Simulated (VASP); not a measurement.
Here is a VASP 6.6.1 calculation.

INCAR

```
PREC = Accurate
ENCUT = 410
EDIFF = 1E-6
ISMEAR = 0
SIGMA = 0.01
LREAL = False
LASPH = True
NELM = 120
ALGO = Normal
ISIF = 2
LWAVE = False
LCHARG = False
LDIPOL = True
IDIPOL = 3
DIPOL = 0.5 0.5 0.500
GGA = PE
IVDW = 12
NBANDS = 21
GGA_COMPAT = False
NELMDL = -8
```

Contents of KPOINTS:

```
regular mesh
0
Gamma
  9 9 1
```

POSCAR

```
SnGe
1.0
    4.3384068473      0.0000000000      0.0000000000
   -2.1692034236      3.7571705417      0.0000000000
    0.0000000000      0.0000000000     28.0000000000
Ge Sn
1 1
Direct
    0.3333333333      0.6666666667      0.5138766662
    0.6666666667      0.3333333333      0.4861233338
```

Potentials or basis: VASP PAW PBE potentials, release 64 (Ge_d, Sn_d).

Command:

```console
$ cat potpaw_PBE.64/Ge_d/POTCAR potpaw_PBE.64/Sn_d/POTCAR > POTCAR
$ mpirun -np 1 vasp_std > vasp.out
```

Q: Estimate the band gap on the k mesh.

A: 0.21 eV.

Q: Predict the largest force.

A: 0.007 eV/Å.

Q: Predict the dispersion energy per atom.

A: -0.156 eV.

Forces on the atoms (eV/Å):
```
Ge   0.000  0.000  0.007
Sn   0.000  0.000 -0.007
```

Caveat: spin-orbit coupling is left out, which moves the levels of the heavy elements.

Time and hardware: the PBE+D3(BJ) single point behind this (2 atoms in its input) took 3 min of wall time on one MPI rank of Intel Xeon 8481C. The host was shared with other jobs.
